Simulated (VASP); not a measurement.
# ReSb (F-43m) in VASP: single point with r2SCAN

Aim: the single point of ReSb with r2SCAN.

All numbers are computed with VASP 6.6.1; they aren't measurements. Logs are shortened: lines on timing, memory, paths and dates and some standing lists are left out, and cuts for length are marked.

## Step 1: The cell of the first run

Symmetry: F-43m, No. 216, cubic system. Conventional cell: a = 5.884 Å, b = 5.884 Å, c = 5.884 Å, α = 90.00°, β = 90.00°, γ = 90.00°. Within 3.4 Å of Re (site symmetry -43m) lie 4 Sb at 2.55 Å. Sb (site symmetry -43m) has 4 Re at 2.55 Å within 3.4 Å.

## Step 2: Single point, r2SCAN

POSCAR

```
ReSb
1.0
    0.0000000000      2.9421550000      2.9421550000
    2.9421550000      0.0000000000      2.9421550000
    2.9421550000      2.9421550000      0.0000000000
Re Sb
1 1
Direct
    0.0000000000      0.0000000000      0.0000000000
    0.2500000000      0.2500000000      0.2500000000
```

INCAR.step1

```
SYSTEM = ReSb
ALGO = Normal
EDIFF = 1E-5
ENCUT = 660
GGA = PE
GGA_COMPAT = .False.
ISMEAR = 0
LASPH = .True.
LCHARG = .False.
LREAL = .False.
LWAVE = .True.
NBANDS = 13
NELM = 120
PREC = Accurate
SIGMA = 0.0214
```

INCAR.step2

```
SYSTEM = ReSb
ALGO = Normal
EDIFF = 1E-6
ENCUT = 660
GGA_COMPAT = .False.
ISIF = 2
ISMEAR = 0
ISTART = 1
LASPH = .True.
LCHARG = .True.
LELF = .True.
LMIXTAU = .True.
LREAL = .False.
LVHAR = .True.
LWAVE = .False.
METAGGA = R2SCAN
NBANDS = 13
NELM = 120
PREC = Accurate
SIGMA = 0.0214
```

KPOINTS

```
k-points
0
Gamma
  8 8 8
  0 0 0
```

Potentials or basis: VASP PAW PBE potentials, release 64 (Re, Sb).

Run with:

```sh
$ cat potpaw_PBE.64/Re/POTCAR potpaw_PBE.64/Sb/POTCAR > POTCAR
$ cp INCAR.step1 INCAR
$ mpirun -np 1 vasp_std > vasp.out
$ cp INCAR.step2 INCAR
$ mpirun -np 1 vasp_std > vasp.out
```

OUTCAR:

```text
SYSTEM = ReSb
   EDIFF = 1E-6
   ENCUT = 660
   ISIF = 2
   ISMEAR = 0
   ISTART = 1
   LASPH = .True.
   LREAL = .False.
   METAGGA = R2SCAN
   NELM = 120
   PREC = Accurate

 ion  position               nearest neighbor table
   1  0.000  0.000  0.000-   2 2.55   2 2.55   2 2.55   2 2.55
   2  0.250  0.250  0.250-   1 2.55   1 2.55   1 2.55   1 2.55

  LATTYP: Found a face centered cubic cell.
 ALAT       =     5.8843100000

  Lattice vectors:

 A1 = (   0.0000000000,   2.9421550000,   2.9421550000)
 A2 = (   2.9421550000,   0.0000000000,   2.9421550000)
 A3 = (   2.9421550000,   2.9421550000,   0.0000000000)

Analysis of symmetry for initial positions (statically):
=====================================================================
 Subroutine PRICEL returns:
 Original cell was already a primitive cell.

 Routine SETGRP: Setting up the symmetry group for a
 face centered cubic supercell.

 Subroutine GETGRP returns: Found 24 space group operations
 (whereof 24 operations were pure point group operations)
 out of a pool of 48 trial point group operations.

The static configuration has the point symmetry T_d .

Analysis of symmetry for dynamics (positions and initial velocities):
=====================================================================
 Subroutine PRICEL returns:
 Original cell was already a primitive cell.

 Routine SETGRP: Setting up the symmetry group for a
 face centered cubic supercell.

 Subroutine GETGRP returns: Found 24 space group operations
 (whereof 24 operations were pure point group operations)
 out of a pool of 48 trial point group operations.

The dynamic configuration has the point symmetry T_d .

 Subroutine INISYM returns: Found 24 space group operations
 (whereof 24 operations are pure point group operations),
 and found     1 'primitive' translations

----------------------------------------------------------------------------------------

                                     Primitive cell

  volume of cell :      50.9362

  direct lattice vectors                    reciprocal lattice vectors
     0.000000000  2.942155000  2.942155000    -0.169943460  0.169943460  0.169943460
     2.942155000  0.000000000  2.942155000     0.169943460 -0.169943460  0.169943460
     2.942155000  2.942155000  0.000000000     0.169943460  0.169943460 -0.169943460

  length of vectors
     4.160835504  4.160835504  4.160835504     0.294350707  0.294350707  0.294350707

  position of ions in fractional coordinates (direct lattice)
     0.000000000  0.000000000  0.000000000
     0.250000000  0.250000000  0.250000000

  ion indices of the primitive-cell ions
   primitive index   ion index
                 1           1
                 2           2

----------------------------------------------------------------------------------------

 KPOINTS: k-points

Automatic generation of k-mesh.
 Grid dimensions read from file:
 generate k-points for:    8    8    8

 Generating k-lattice:

  Cartesian coordinates                     Fractional coordinates (reciprocal lattice)
    -0.021242932  0.021242932  0.021242932     0.125000000  0.000000000  0.000000000
     0.021242932 -0.021242932  0.021242932     0.000000000  0.125000000  0.000000000
     0.021242932  0.021242932 -0.021242932     0.000000000  0.000000000  0.125000000

  Length of vectors
     0.036793838  0.036793838  0.036793838

  Shift w.r.t. Gamma in fractional coordinates (k-lattice)
     0.000000000  0.000000000  0.000000000

 Subroutine IBZKPT returns following result:
 ===========================================

 Found     29 irreducible k-points:

 Following reciprocal coordinates:
            Coordinates               Weight
  0.000000  0.000000  0.000000      1.000000
  0.125000  0.000000  0.000000      8.000000
  0.250000  0.000000  0.000000      8.000000
  0.375000  0.000000  0.000000      8.000000
  0.500000  0.000000  0.000000      4.000000
  0.125000  0.125000  0.000000      6.000000
[... 16 lines left out ...]
  0.500000  0.250000  0.125000     48.000000
 -0.375000  0.250000  0.125000     24.000000
 [... further k-points ...]
   k-points           NKPTS =     29   k-points in BZ     NKDIM =     29   number of bands    NBANDS=     13
   number of dos      NEDOS =    301   number of ions     NIONS =      2
   total plane-waves  NPLWV =  46656
   dimension x,y,z NGX =    36 NGY =   36 NGZ =   36
   dimension x,y,z NGXF=    72 NGYF=   72 NGZF=   72
   ions per type =               1   1
   NGX,Y,Z   is equivalent  to a cutoff of  14.38, 14.38, 14.38 a.u.
   NGXF,Y,Z  is equivalent  to a cutoff of  28.77, 28.77, 28.77 a.u.
 SYSTEM =  ReSb
   PREC   = accura    normal or accurate (medium, high low for compatibility)
   ISTART =      1    job   : 0-new  1-cont  2-samecut
   ICHARG =      0    charge: 1-file 2-atom 10-const
   ISPIN  =      1    spin polarized calculation?
   LNONCOLLINEAR =      F non collinear calculations
   LSORBIT =      F    spin-orbit coupling
   LASPH  =      T    aspherical Exc in radial PAW
   ENCUT  =  660.0 eV  48.51 Ry    6.96 a.u.   8.72  8.72  8.72*2*pi/ulx,y,z
   NELM   =    120;   NELMIN=  2; NELMDL=  0     # of ELM steps
   EDIFF  = 0.1E-05   stopping-criterion for ELM
   LREAL  =      F    real-space projection
   EDIFFG = 0.1E-04   stopping-criterion for IOM
   NSW    =      0    number of steps for IOM
   IBRION =     -1    ionic relax: 0-MD 1-quasi-New 2-CG
   NFREE  =      0    steps in history (QN), initial steepest desc. (CG)
   ISIF   =      2    stress and relaxation
   ISYM   =      2    0-nonsym 1-usesym 2-fastsym
   POTIM  = 0.5000    time-step for ionic-motion
   TEBEG  =    0.0;   TEEND  =   0.0 temperature during run
   PSTRESS=    0.0 pullay stress
   NELECT =      12.0000    total number of electrons
   NUPDOWN=      -1.0000    fix difference up-down
   EMIN   =  10.00;   EMAX   =-10.00  energy-range for DOS
   EFERMI =   0.00;   METHOD = LEGACY
   ISMEAR =     0;   SIGMA  =   0.02  broadening in eV -4-tet -1-fermi 0-gaus
   EFERMI_NEDOS =   21; number of points for ismear=-14 and -15
   IALGO  =     38    algorithm
   IMIX   =      4    mixing-type and parameters
     AMIX     =   0.40;   BMIX     =  1.00
     AMIX_MAG =   1.60;   BMIX_MAG =  1.00
  volume/ion in A,a.u.               =      25.47       171.87
  Fermi-wavevector in a.u.,A,eV,Ry     =   1.011097  1.910697 13.909483  1.022318
  Thomas-Fermi vector in A             =   2.144127
   LORBIT       =      0    0 simple, 1 ext, 2 COOP (PROOUT), +10 PAW based schemes
   METAGGA = R2SCAN    functional components
   LHFCALC =     F    Hartree Fock is set to
   AEXX    =    0.0000 exact exchange contribution
   IVDW    =     0    specifies the selected vdW correction
   LEPSILON=     F    determine dielectric tensor
   LRPA    =     F    only Hartree local field effects (RPA)
 non-spin polarized calculation
 Gauss-broadening in eV      SIGMA  =   0.02
  energy-cutoff  :      660.00
  volume of cell :       50.94
 maximum number of plane-waves:      1980
   NGX = 17   NGY = 17   NGZ = 17

 number of electron      12.0000001 magnetization

 Free energy of the ion-electron system (eV)
  ---------------------------------------------------
  ext. energy  EPLUGINS =         0.00000000
  ---------------------------------------------------
  free energy    TOTEN  =       -75.14364690 eV

  energy without entropy =      -75.14255836  energy(sigma->0) =      -75.14310263

 E-fermi :   5.1723     XC(G=0): -10.7833

 val. band max:        5.1605092729   @ k =   0.3750   0.3750   0.0000
 cond. band min:       5.1842525353   @ k =  -0.2500   0.5000   0.2500
 fundamental gap:      0.0237432624
 Fermi energy:         5.1722676921

 k-point     1 :       0.0000    0.0000    0.0000
  band No.  band energies     occupation
      1      -6.1067      2.00000
      2       2.0061      2.00000
      3       2.0061      2.00000
      4       2.0061      2.00000
      5       4.7857      2.00000
      6       4.7857      2.00000
      7       9.9645      0.00000
      8      11.9900      0.00000
      9      11.9900      0.00000
     10      11.9900      0.00000
     11      12.9161      0.00000
     12      12.9161      0.00000
     13      12.9161      0.00000

 k-point     2 :       0.1250    0.0000    0.0000
  band No.  band energies     occupation
      1      -5.9314      2.00000
      2       1.7794      2.00000
      3       2.0787      2.00000
      4       2.0787      2.00000
      5       4.7408      2.00000
      6       4.7408      2.00000
      7       9.8092      0.00000
      8      10.7271      0.00000
      9      11.4695      0.00000
     10      11.4695      0.00000
     11      13.2248      0.00000
     12      13.3480      0.00000
     13      13.3480      0.00000

 k-point     3 :       0.2500    0.0000    0.0000
  band No.  band energies     occupation
      1      -5.4618      2.00000
      2       1.2866      2.00000
      3       2.2300      2.00000
      4       2.2300      2.00000
      5       4.7294      2.00000
      6       4.7294      2.00000
      7       7.6573      0.00000
      8      10.4378      0.00000
      9      10.4378      0.00000
     10      10.9601      0.00000
     11      13.7806      0.00000
     12      14.0894      0.00000
     13      14.0894      0.00000
[... 305 lines left out ...]
 k-point    23 :       0.5000    0.2500    0.1250
  band No.  band energies     occupation
      1      -4.5834      2.00000
      2       0.8954      2.00000
      3       2.0219      2.00000
      4       2.6520      2.00000
      5       4.5791      2.00000
      6       5.0268      2.00000
      7       5.7234      0.00000
      8       7.5493      0.00000
      9       8.8568      0.00000
     10      12.3489      0.00000
     11      14.0439      0.00000
     12      14.1556      0.00000
     13      16.6798      0.00000

 k-point    24 :      -0.3750    0.2500    0.1250
  band No.  band energies     occupation
      1      -4.3515      2.00000
      2       0.9164      2.00000
      3       1.8306      2.00000
      4       2.7079      2.00000
      5       4.5442      2.00000
      6       5.0153      2.00000
      7       5.4043      0.00000
      8       7.4973      0.00000
      9       8.2932      0.00000
     10      12.1685      0.00000
     11      14.1794      0.00000
     12      15.0109      0.00000
     13      17.0931      0.00000

 [... further k-points ...]

------------------------ aborting loop because EDIFF is reached ----------------------------------------

  FORCE on cell =-STRESS in cart. coord.  units (eV):
  Direction    XX          YY          ZZ          XY          YZ          ZX
  --------------------------------------------------------------------------------------
  -------------------------------------------------------------------------------------
  Total        1.9236240      1.9236240      1.9236240     -0.0000000      0.0000000      0.0000000
  in kB       60.5067927     60.5067927     60.5067927     -0.0000000      0.0000000      0.0000000
  external PRESSURE =      60.5067927 kB  Pullay stress =       0.0000000 kB

 VOLUME and BASIS-vectors are now :
 -----------------------------------------------------------------------------
  energy-cutoff  :      660.00
  volume of cell :       50.94
      direct lattice vectors                 reciprocal lattice vectors
     0.000000000  2.942155000  2.942155000    -0.169943460  0.169943460  0.169943460
     2.942155000  0.000000000  2.942155000     0.169943460 -0.169943460  0.169943460
     2.942155000  2.942155000  0.000000000     0.169943460  0.169943460 -0.169943460

 POSITION                                       TOTAL-FORCE (eV/Angst)
 -----------------------------------------------------------------------------------
      0.00000      0.00000      0.00000         0.000000      0.000000      0.000000
      1.47108      1.47108      1.47108        -0.000000     -0.000000     -0.000000
 -----------------------------------------------------------------------------------
    total drift:                                0.000000      0.000000      0.000000

  FREE ENERGIE OF THE ION-ELECTRON SYSTEM (eV)
  ---------------------------------------------------
  free  energy   TOTEN  =       -75.1436468976 eV

  energy  without entropy=      -75.1425583566  energy(sigma->0) =      -75.14310263
```

Run time: 2.5 min. Hardware: 1 thread of Intel Xeon 8481C, shared host; peak memory 0.23 GiB.

Results:

- Free energy: -75.1436 eV
- Pressure: 6.1 GPa
- Band gap on the k mesh: 0.02 eV (least direct gap 0.03 eV)

Caveat: the cell stands under pressure; the PAW data sets were made with another functional, which shifts forces and pressure a little; spin-orbit coupling is left out, which moves the levels of the heavy elements. A k mesh can miss the band edges.
